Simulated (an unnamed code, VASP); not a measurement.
**Sr in VASP and in the unnamed code**

File POSCAR:

```
Sr
1.0
   -2.3491685674      2.3491685674      2.5840854242
    2.3491685674     -2.3491685674      2.5840854242
    2.3491685674      2.3491685674     -2.5840854242
Sr
1
Direct
    0.0000000000      0.0000000000      0.0000000000
```

Contents of INCAR.step1:

```
PREC = Accurate
ENCUT = 520
ISMEAR = 0
SIGMA = 0.15
LREAL = False
LASPH = True
NELM = 80
NBANDS = 11
GGA = PE
ALGO = Normal
EDIFF = 1E-4
LWAVE = True
LCHARG = False
```

Contents of INCAR.step2:

```
PREC = Accurate
ENCUT = 520
EDIFF = 1E-6
ISMEAR = 0
SIGMA = 0.15
LREAL = False
LASPH = True
NELM = 80
ALGO = Normal
ISIF = 2
LWAVE = False
LCHARG = False
METAGGA = R2SCAN
LMIXTAU = True
NBANDS = 11
ISTART = 1
```

The input KPOINTS:

```
Automatic mesh
0
Gamma
  16 16 16
```

Input for the unnamed code:

```yaml
crystal:
  lattice:
    - [-2.3491685674, 2.3491685674, 2.5840854242]
    - [2.3491685674, -2.3491685674, 2.5840854242]
    - [2.3491685674, 2.3491685674, -2.5840854242]
  atoms:
    - { symbol: Sr, position: [0.0, 0.0, 0.0] }
basis:
  ecutwfc: 500
kpoints:
  mp_grid: { grid: [16, 16, 16] }
hamiltonian:
  xc: r2scan
scf:
  occupations: { method: gaussian, width: 0.15 }
output:
  forces: true
  stress: true
  eigenvalues: true
```

Alike in both runs: task single point; functional r2SCAN; k mesh 16 × 16 × 16; occupations gaussian, width 0.15 eV; no spin polarisation.

|  | VASP | unnamed code |
| --- | --- | --- |
| version | VASP 6.6.1 | unnamed code |
| potentials or method | VASP PAW PBE potentials, release 64 (Sr_sv) | scalar-relativistic, plane waves, PAW |
| plane-wave cutoff (eV) | 520 | 500 |
| valence electrons in the cell | 10 | 10 |

The unnamed code gave:

| Property | Result |
| --- | --- |
| gap on the k mesh at the Fermi level (eV) | none |
| pressure (GPa) | -0.2 |
| traceless stress, the component that is largest in VASP (GPa) | 0.06 |

Question: What did VASP give for the same quantities?

Answer: gap on the k mesh at the Fermi level (eV): none; pressure (GPa): -0.1; traceless stress, the component that is largest in VASP (GPa): 0.06.

VASP's potentials were made for PBE, not for r2SCAN. A gap of «none» marks a metal or a gap that the smearing closes.

How long it took:

- unnamed code: 27 s of wall time on 1 thread of an Arm Neoverse V1, started by `dft run input.yaml --threads 1 --pin off --max-ram 2560MiB --backend cpu --events-out ev --progress --plain --runs-dir out`.

Each run was timed once on a host shared with other jobs, which can slow it. A run may also have computed things that aren't shown. The unnamed code was a development build. These times show the scale of the cost.
